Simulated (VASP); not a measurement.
Write the native input for VASP 6.6.1 that does the following.

```
Task                               : single point
Functional                         : HSE06
Potentials or basis                : VASP PAW PBE potentials, release 64 (Na_pv)
Cutoff                             : 520 eV
k mesh                             : 8 × 8 × 8
Occupations                        : gaussian, width 0.05 eV
Spin                               : no spin polarisation
Dipole correction                  : no
Grid for exact exchange (PRECFOCK) : Normal
Further INCAR settings             : ALGO = Normal; EDIFF = 1e-06; NBANDS = 10
Share of exact exchange            : 0.25
Screening parameter                : 0.2079 1/Å
```

Crystal: Na.

```
Na
1.0
     0.00000    2.65367    2.65367
     2.65367    0.00000    2.65367
     2.65367    2.65367    0.00000
Na
1
Direct
  0.00000 0.00000 0.00000
```

This isn't the form of Na at room conditions, which is bcc.

These files were run (other wordings do the same):

POSCAR

```
Na
1.0
    0.0000000000      2.6536688996      2.6536688996
    2.6536688996      0.0000000000      2.6536688996
    2.6536688996      2.6536688996      0.0000000000
Na
1
Direct
    0.0000000000      0.0000000000      0.0000000000
```

INCAR.step1

```
PREC = Accurate ; ENCUT = 520
EDIFF = 1E-5 ; ISMEAR = 0
SIGMA = 0.05 ; LREAL = F
LASPH = T ; NELM = 100
ALGO = Normal ; ISIF = 2
LWAVE = T ; LCHARG = F
NBANDS = 10 ; GGA = PE
```

INCAR.step2

```
PREC = Accurate ; ENCUT = 520
EDIFF = 1E-6 ; ISMEAR = 0
SIGMA = 0.05 ; LREAL = F
LASPH = T ; NELM = 100
ALGO = Normal ; ISIF = 2
LWAVE = F ; LCHARG = F
GGA = PE ; LHFCALC = T
HFSCREEN = 0.2079 ; PRECFOCK = Normal
NBANDS = 10 ; ISTART = 1
```

KPOINTS

```
Automatic mesh
0
Gamma
  8 8 8
```

Potentials or basis: VASP PAW PBE potentials, release 64 (Na_pv).

Command:

```bash
$ cat potpaw_PBE.64/Na_pv/POTCAR > POTCAR
$ cp INCAR.step1 INCAR
$ mpirun -np 1 vasp_std > vasp.out
$ cp INCAR.step2 INCAR
$ mpirun -np 1 vasp_std > vasp.out
```

Results of the run:

| Item | Value |
| --- | --- |
| Pressure | 0.0 GPa |
| Band gap on the k mesh | zero (an odd number of electrons rules out a gap without spin polarisation) |

Caveat: the PAW data sets were made with another functional, which shifts forces and pressure a little.

It took 11 min on 1 thread of Intel(R) Xeon(R) Platinum 8488C (Sapphire Rapids), with other jobs on the host, peak memory 0.28 GiB.
